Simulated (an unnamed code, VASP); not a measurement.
# One calculation of ZnCu, two programs

INCAR

```
PREC = Accurate
ENCUT = 520
EDIFF = 1E-6
ISMEAR = 0
SIGMA = 0.15
LREAL = F
LASPH = T
NELM = 60
ALGO = Fast
ISIF = 2
LWAVE = F
LCHARG = F
GGA = PE
NBANDS = 18
```

Contents of KPOINTS:

```
regular mesh
0
Gamma
  16 16 16
```

The input POSCAR:

```
ZnCu
1.0
    3.0186250000      0.0000000000      0.0000000000
    0.0000000000      3.0186250000      0.0000000000
    0.0000000000      0.0000000000      3.0186250000
Zn Cu
1 1
Direct
    0.5000000000      0.5000000000      0.5000000000
    0.0000000000      0.0000000000      0.0000000000
```

Input for the unnamed code:

```yaml
crystal:
  lattice:
    - [3.018625, 0.0, 0.0]
    - [0.0, 3.018625, 0.0]
    - [0.0, 0.0, 3.018625]
  atoms:
    - { symbol: Zn, position: [0.5, 0.5, 0.5] }
    - { symbol: Cu, position: [0.0, 0.0, 0.0] }
basis:
  ecutwfc: 420
kpoints:
  mp_grid: { grid: [16, 16, 16] }
hamiltonian:
  xc: pbe
scf:
  occupations: { method: gaussian, width: 0.15 }
output:
  forces: true
  stress: true
  eigenvalues: true
```

Change from the starting cell: strain +0.025 along x and y, +0.025 along z, atoms carried along.

Alike in both runs: task single point; functional PBE; k mesh 16 × 16 × 16; occupations gaussian, width 0.15 eV; no spin polarisation.

```csv
,VASP,unnamed code
version,VASP 6.6.1,unnamed code
potentials or method,"VASP PAW PBE potentials, release 64 (Zn, Cu)","scalar-relativistic, plane waves, PAW"
plane-wave cutoff (eV),520,420
valence electrons in the cell,23,31
```

```tsv
	VASP	unnamed code	unnamed code less VASP
gap on the k mesh at the Fermi level (eV)	none	none	-
pressure (GPa)	-4.5	-5.5	-0.94
```

A gap of «none» marks a metal or a gap that the smearing closes. VASP's potentials hold 23 valence electrons a cell and the unnamed code's 31, so a difference there can come from the potentials and not from the codes.

Run times:

|  | unnamed code | VASP |
| --- | --- | --- |
| wall time | 5.7 s | not given |
| run on | 1 thread | 1 core |
| processor | Arm Neoverse V1 | AMD EPYC 7571 |
| launch command | `dft run input.yaml --threads 1 --pin off --max-ram 2560MiB --backend cpu --events-out ev --progress --plain --runs-dir out` | `mpirun -np 1 vasp_std > vasp.out` |

Each time is that of a single run on a host shared with other jobs, which can slow it. A run may also have computed things that aren't shown. The unnamed code was a development build.
